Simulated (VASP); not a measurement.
# KI in VASP: notebook, part 2 of 2

VASP 6.6.1. The steps go on from the part before.

### Step 4. Single point, r2SCAN

This run uses another cell than the first one, of 44.65 Å³/atom.

POSCAR reads:

```
KI
1.0
    2.4498406849     -4.2428072294      0.0000000000
    2.4498406849      4.2428072294      0.0000000000
    0.0000000000      0.0000000000      8.5908174721
K I
2 2
Direct
    0.5000000000      0.5000000000      0.5000000000
    0.5000000000      0.5000000000      0.0000000000
    0.8333973680      0.1666026320      0.2500000000
    0.1666026320      0.8333973680      0.7500000000
```

INCAR.step1 reads:

```
SYSTEM = KI
PREC     = Accurate       ! precision mode
ENCUT    = 520            ! plane-wave cutoff, eV
ISMEAR   = 0              ! smearing method
SIGMA    = 0.01           ! smearing width, eV
LREAL    = .False.        ! projectors in reciprocal space
LASPH    = .True.         ! aspherical terms in the spheres
NELM     = 60             ! most SCF steps
NBANDS   = 24             ! bands
GGA      = PE             ! functional
ALGO     = Normal         ! electronic algorithm
EDIFF    = 1E-4           ! SCF threshold, eV
LWAVE    = .True.         ! write WAVECAR
LCHARG   = .False.        ! write CHGCAR
```

INCAR.step2 reads:

```
SYSTEM = KI
PREC     = Accurate       ! precision mode
ENCUT    = 520            ! plane-wave cutoff, eV
EDIFF    = 1E-6           ! SCF threshold, eV
ISMEAR   = 0              ! smearing method
SIGMA    = 0.01           ! smearing width, eV
LREAL    = .False.        ! projectors in reciprocal space
LASPH    = .True.         ! aspherical terms in the spheres
NELM     = 60             ! most SCF steps
ALGO     = Normal         ! electronic algorithm
ISIF     = 2              ! what is computed and relaxed
LWAVE    = .False.        ! write WAVECAR
LCHARG   = .False.        ! write CHGCAR
METAGGA  = R2SCAN         ! meta-GGA
LMIXTAU  = .True.       
NBANDS   = 24             ! bands
ISTART   = 1
```

KPOINTS reads:

```
Automatic mesh
0
Gamma
  6 6 4
  0 0 0
```

Potentials or basis: VASP PAW PBE potentials, release 64 (K_sv, I).

Command:

```console
cat potpaw_PBE.64/K_sv/POTCAR potpaw_PBE.64/I/POTCAR > POTCAR
cp INCAR.step1 INCAR
mpirun -np 1 vasp_std > vasp.out
cp INCAR.step2 INCAR
mpirun -np 1 vasp_std > vasp.out
```

OUTCAR:

```text
SYSTEM = KI
   PREC = Accurate
   ENCUT = 520
   EDIFF = 1E-6
   ISMEAR = 0
   LREAL = .False.
   LASPH = .True.
   NELM = 60
   ISIF = 2
   METAGGA = R2SCAN
   ISTART = 1

 ion  position               nearest neighbor table
   1  0.500  0.500  0.500-   4 3.55   3 3.55   4 3.55   3 3.55   3 3.55   4 3.55
   2  0.500  0.500  0.000-   4 3.55   3 3.55   4 3.55   3 3.55   3 3.55   4 3.55
   3  0.833  0.167  0.250-   1 3.55   2 3.55   1 3.55   2 3.55   1 3.55   2 3.55
   4  0.167  0.833  0.750-   1 3.55   2 3.55   1 3.55   2 3.55   1 3.55   2 3.55

  LATTYP: Found a base centered orthorhombic cell.
 ALAT       =     4.8996813698
 B/A-ratio  =     1.7318706704
 C/A-ratio  =     1.7533420694

  Lattice vectors:

 A1 = (   2.4498406849,  -4.2428072294,   0.0000000000)
 A2 = (   2.4498406849,   4.2428072294,   0.0000000000)
 A3 = (   0.0000000000,   0.0000000000,   8.5908174721)

Analysis of symmetry for initial positions (statically):
=====================================================================
 Subroutine PRICEL returns:
 Original cell was already a primitive cell.

 Routine SETGRP: Setting up the symmetry group for a
 base centered orthorhombic supercell.

 Subroutine GETGRP returns: Found  8 space group operations
 (whereof  4 operations were pure point group operations)
 out of a pool of  8 trial point group operations.

The static configuration has the point symmetry C_2h.
 The point group associated with its full space group is D_2h.

Analysis of symmetry for dynamics (positions and initial velocities):
=====================================================================
 Subroutine PRICEL returns:
 Original cell was already a primitive cell.

 Routine SETGRP: Setting up the symmetry group for a
 base centered orthorhombic supercell.

 Subroutine GETGRP returns: Found  8 space group operations
 (whereof  4 operations were pure point group operations)
 out of a pool of  8 trial point group operations.

The dynamic configuration has the point symmetry C_2h.
[... 117 lines left out ...]
   EMIN   =  10.00;   EMAX   =-10.00  energy-range for DOS
   EFERMI =   0.00;   METHOD = LEGACY
   ISMEAR =     0;   SIGMA  =   0.01  broadening in eV -4-tet -1-fermi 0-gaus
   EFERMI_NEDOS =   21; number of points for ismear=-14 and -15
   IALGO  =     38    algorithm
   IMIX   =      4    mixing-type and parameters
     AMIX     =   0.40;   BMIX     =  1.00
     AMIX_MAG =   1.60;   BMIX_MAG =  1.00
  volume/ion in A,a.u.               =      44.65       301.30
  Fermi-wavevector in a.u.,A,eV,Ry     =   0.922939  1.744102 11.589663  0.851816
  Thomas-Fermi vector in A             =   2.048521
   LORBIT       =      0    0 simple, 1 ext, 2 COOP (PROOUT), +10 PAW based schemes
   METAGGA = R2SCAN    functional components
   LHFCALC =     F    Hartree Fock is set to
   AEXX    =    0.0000 exact exchange contribution
   IVDW    =     0    specifies the selected vdW correction
   LEPSILON=     F    determine dielectric tensor
   LRPA    =     F    only Hartree local field effects (RPA)
 non-spin polarized calculation
 Gauss-broadening in eV      SIGMA  =   0.01
  energy-cutoff  :      520.00
  volume of cell :      178.59
 maximum number of plane-waves:      4836
   NGX = 19   NGY = 19   NGZ = 31

 number of electron      31.9999998 magnetization

 Free energy of the ion-electron system (eV)
  ---------------------------------------------------
  ext. energy  EPLUGINS =         0.00000000
  ---------------------------------------------------
  free energy    TOTEN  =       -67.88659833 eV

  energy without entropy =      -67.88659833  energy(sigma->0) =      -67.88659833

 E-fermi :  -0.6604     XC(G=0):  -7.4609

 val. band max:       -0.7388792248   @ k =   0.0000   0.0000   0.0000
 cond. band min:       3.7541251835   @ k =   0.0000   0.0000   0.0000
 fundamental gap:      4.4930044083
 Fermi energy:        -0.6604129977

 k-point     1 :       0.0000    0.0000    0.0000
  band No.  band energies     occupation
      1     -30.5595      2.00000
      2     -30.5548      2.00000
      3     -13.4441      2.00000
      4     -13.2739      2.00000
      5     -13.2739      2.00000
      6     -13.2615      2.00000
[... 637 lines left out ...]
     23       7.6632      0.00000
     24       8.1515      0.00000

 [... further k-points ...]
[... 5 lines left out ...]
  --------------------------------------------------------------------------------------
  -------------------------------------------------------------------------------------
  Total        0.0186411      0.0171888     -0.0066881      0.0000000      0.0000000      0.0000000
  in kB        0.1672350      0.1542054     -0.0600012      0.0000000      0.0000000      0.0000000
  external PRESSURE =       0.0871464 kB  Pullay stress =       0.0000000 kB

 VOLUME and BASIS-vectors are now :
 -----------------------------------------------------------------------------
  energy-cutoff  :      520.00
  volume of cell :      178.59
      direct lattice vectors                 reciprocal lattice vectors
     2.449840685 -4.242807229  0.000000000     0.204094904 -0.117846504  0.000000000
     2.449840685  4.242807229  0.000000000     0.204094904  0.117846504  0.000000000
     0.000000000  0.000000000  8.590817472     0.000000000  0.000000000  0.116403358

 POSITION                                       TOTAL-FORCE (eV/Angst)
 -----------------------------------------------------------------------------------
      2.44984      0.00000      4.29541         0.000000      0.000000     -0.000000
      2.44984      0.00000      0.00000         0.000000     -0.000000     -0.000000
      2.44984     -2.82908      2.14770         0.000000      0.000491      0.000000
      2.44984      2.82908      6.44311         0.000000     -0.000491     -0.000000
 -----------------------------------------------------------------------------------
    total drift:                                0.000000      0.000000      0.000000

  FREE ENERGIE OF THE ION-ELECTRON SYSTEM (eV)
  ---------------------------------------------------
  free  energy   TOTEN  =       -67.8865983305 eV

  energy  without entropy=      -67.8865983305  energy(sigma->0) =      -67.88659833
```

OUTCAR.step1:

```text
SYSTEM = KI
   PREC = Accurate
   ENCUT = 520
   ISMEAR = 0
   LREAL = .False.
   LASPH = .True.
   NELM = 60
[... 879 lines left out ...]
      2.44984      0.00000      0.00000        -0.000000     -0.000000     -0.000000
      2.44984     -2.82908      2.14770         0.000000      0.000466      0.000000
      2.44984      2.82908      6.44311         0.000000     -0.000466      0.000000
 -----------------------------------------------------------------------------------
    total drift:                                0.000000      0.000000      0.000000

  FREE ENERGIE OF THE ION-ELECTRON SYSTEM (eV)
  ---------------------------------------------------
  free  energy   TOTEN  =       -11.0438697791 eV

  energy  without entropy=      -11.0438697791  energy(sigma->0) =      -11.04386978
```

It took 8.7 min on 1 thread of AMD EPYC 7R13 (Zen 3), shared host; peak memory 0.36 GiB.

What came out:

```yaml
Free_energy: -67.8866 eV
Pressure: 0.0 GPa
Band_gap_on_the_k_mesh: 4.49 eV
```

Levels at points of the mesh, in eV from the valence-band top:
```tsv
k point	band 14	band 15	band 16	band 17	band 18	band 19
(0.00, 0.00, 0.00)	-0.20	0.00	0.00	4.49	6.06	6.21
(0.50, 0.00, 0.00)	-0.60	-0.36	-0.35	5.57	6.34	6.35
(0.50, 0.50, 0.00)	-0.60	-0.36	-0.35	5.57	6.34	6.35
(0.00, 0.00, 0.50)	-0.14	-0.14	-0.14	5.58	5.58	6.86
(0.50, 0.00, 0.50)	-0.53	-0.35	-0.35	6.13	6.13	6.22
(0.50, 0.50, 0.50)	-0.53	-0.36	-0.36	6.13	6.13	6.22
```

Caveat: the PAW data sets were made with another functional, which shifts forces and pressure a little; spin-orbit coupling is left out, which moves the levels of the heavy elements. A k mesh can miss the band edges.

### Step 5. Single point, r2SCAN (45.99 Å³/atom)

This run uses another cell than the first one, of 45.99 Å³/atom.

POSCAR reads:

```
KI
1.0
    2.4740981108     -4.2848179540      0.0000000000
    2.4740981108      4.2848179540      0.0000000000
    0.0000000000      0.0000000000      8.6758806029
K I
2 2
Direct
    0.5000000000      0.5000000000      0.5000000000
    0.5000000000      0.5000000000      0.0000000000
    0.8333973680      0.1666026320      0.2500000000
    0.1666026320      0.8333973680      0.7500000000
```

INCAR.step1 reads:

```
ALGO = Normal
EDIFF = 1E-4
ENCUT = 520
GGA = PE
ISMEAR = 0
LASPH = T
LCHARG = F
LREAL = F
LWAVE = T
NBANDS = 24
NELM = 60
PREC = Accurate
SIGMA = 0.01
```

INCAR.step2 reads:

```
ALGO = Normal
EDIFF = 1E-6
ENCUT = 520
ISIF = 2
ISMEAR = 0
ISTART = 1
LASPH = T
LCHARG = T
LELF = T
LMIXTAU = T
LREAL = F
LVHAR = T
LWAVE = F
METAGGA = R2SCAN
NBANDS = 24
NELM = 60
PREC = Accurate
SIGMA = 0.01
```

KPOINTS reads:

```
k-points
0
Gamma
  6 6 4
```

Command:

```console
cat potpaw_PBE.64/K_sv/POTCAR potpaw_PBE.64/I/POTCAR > POTCAR
cp INCAR.step1 INCAR
mpirun -np 1 vasp_std > vasp.out
cp INCAR.step2 INCAR
mpirun -np 1 vasp_std > vasp.out
```

It took 14 min on 1 thread of AMD EPYC 7R13 (Zen 3), shared host; peak memory 0.42 GiB.

It converged, with:

| Property | Result |
| --- | --- |
| Free energy | -67.8820 eV |
| Pressure | -0.3 GPa |
| Band gap on the k mesh | 4.42 eV |

Levels at points of the mesh, in eV from the valence-band top:
```tsv
k point	band 13	band 14	band 15	band 16	band 17	band 18	band 19	band 20
(0.00, 0.00, 0.00)	-0.25	-0.19	0.00	0.00	4.42	6.03	6.24	7.30
(0.50, 0.00, 0.00)	-0.66	-0.56	-0.34	-0.33	5.60	6.28	6.33	7.59
(0.50, 0.50, 0.00)	-0.65	-0.57	-0.34	-0.33	5.60	6.28	6.33	7.59
(0.00, 0.00, 0.50)	-0.13	-0.13	-0.13	-0.13	5.49	5.49	6.83	6.83
(0.50, 0.00, 0.50)	-0.50	-0.50	-0.33	-0.33	6.13	6.13	6.20	6.20
(0.50, 0.50, 0.50)	-0.50	-0.50	-0.33	-0.33	6.13	6.13	6.20	6.20
```

Caveat: the PAW data sets were made with another functional, which shifts forces and pressure a little; spin-orbit coupling is left out, which moves the levels of the heavy elements.

### Step 6. Overview

```tsv
cell	gap on the mesh (eV)	pressure (GPa)
a = 4.799, b = 4.799, c = 8.415 Å, angles 90.0, 90.0, 120.0°, 4 atoms	4.65	0.9
a = 4.850, b = 4.850, c = 8.504 Å, angles 90.0, 90.0, 120.0°, 4 atoms	4.57	0.4
a = 4.899, b = 4.899, c = 8.591 Å, angles 90.0, 90.0, 120.0°, 4 atoms	4.49	0.0
a = 4.948, b = 4.948, c = 8.676 Å, angles 90.0, 90.0, 120.0°, 4 atoms	4.42	-0.3
```

Alike in all rows: task single point; level r2SCAN; potentials or basis VASP PAW PBE potentials, release 64 (K_sv, I); no spin polarisation; k mesh 6 × 6 × 4; cutoff (eV) 520; smearing gaussian 0.01 eV.

Caveats: the PAW data sets were made with another functional, which shifts forces and pressure a little; spin-orbit coupling is left out, which moves the levels of the heavy elements.

Total energies depend on the potentials used, so only differences within one code and one set of settings carry meaning.
